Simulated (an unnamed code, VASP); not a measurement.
**Si2P in VASP and in the unnamed code**

```
CELL_PARAMETERS angstrom
3.15004 0.00000 0.00000
0.00000 3.15004 0.00000
0.00000 0.00000 4.95371
ATOMIC_POSITIONS crystal
Si 0.00000 0.00000 0.74151
Si 0.00000 0.00000 0.25849
P 0.50000 0.50000 0.00000
```

Alike in both runs: task relaxation of cell and atoms; functional PBE; k mesh 14 × 14 × 10; occupations gaussian, width 0.1 eV; no spin polarisation.

|  | VASP | unnamed code |
| --- | --- | --- |
| version | VASP 6.6.1 | unnamed code |
| potentials or method | VASP PAW PBE potentials, release 64 (Si, P) | scalar-relativistic, plane waves, PAW |
| plane-wave cutoff (eV) | 600 | 420 |
| valence electrons in the cell | 13 | 13 |

|  | VASP | unnamed code | unnamed code less VASP |
| --- | --- | --- | --- |
| gap on the k mesh at the Fermi level, each at its own relaxed structure (eV) | none | none | - |
| relaxed volume (Å³/atom) | 16.46 | 16.47 | +0.007 |
| relaxed length of the cell vector where the two differ most in proportion (Å) | 3.156 | 3.157 | +0.0007 |

A gap of «none» marks a metal or a gap that the smearing closes.

Cost of the runs:

|  | VASP | unnamed code |
| --- | --- | --- |
| wall time | not given | 51 s |
| run on | 1 core | 1 thread |
| processor | AMD EPYC 7R13 | AMD EPYC 7R43 (Zen 3) |
| launch command | `mpirun -np 1 vasp_std > vasp.out` | `dft run input.yaml --threads 1 --pin off --max-ram 2560MiB --backend cpu --events-out ev --progress --plain --runs-dir out` |

Each run was timed once on a shared host, so it is rough. The unnamed code's time covers its whole relaxation, of 5 steps. The unnamed code was a development build.
